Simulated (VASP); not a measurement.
GaN, 2 atoms in the cell. Symmetry: F-43m, No. 216, cubic system. The conventional cell has a = 4.507 Å, b = 4.507 Å, c = 4.507 Å, α = 90.00°, β = 90.00°, γ = 90.00°. Within 2.6 Å of Ga (site symmetry -43m) lie 4 N at 1.95 Å. N (site symmetry -43m) has 4 Ga at 1.95 Å within 2.6 Å. 

```yaml
Program: VASP 6.6.1
Task: relaxation of cell and atoms
Functional: PBE
Potentials_or_basis: VASP PAW PBE potentials, release 64 (Ga_d, N)
Cutoff: 600 eV
k_mesh: 10 × 10 × 10
Occupations: gaussian, width 0.02 eV
Spin: no spin polarisation
Dipole_correction: no
Further_INCAR_settings: ALGO = Normal; EDIFF = 1e-07; IBRION = 2; EDIFFG = -0.002; NSW = 100; ISIF = 3
```

Potentials or basis: VASP PAW PBE potentials, release 64 (Ga_d, N).

Launch:

```console
$ cat potpaw_PBE.64/Ga_d/POTCAR potpaw_PBE.64/N/POTCAR > POTCAR
$ mpirun -np 1 vasp_std > vasp.out
```

Hardware: 1 thread of Intel(R) Xeon(R) Processor (Emerald Rapids), on a shared host.

How long does it take, and how much memory?

Run time: 48 s on 1 thread of Intel(R) Xeon(R) Processor (Emerald Rapids), with other jobs on the host, peak memory 0.18 GiB. Counts: scf iterations 30, k points 47, ion steps 3.
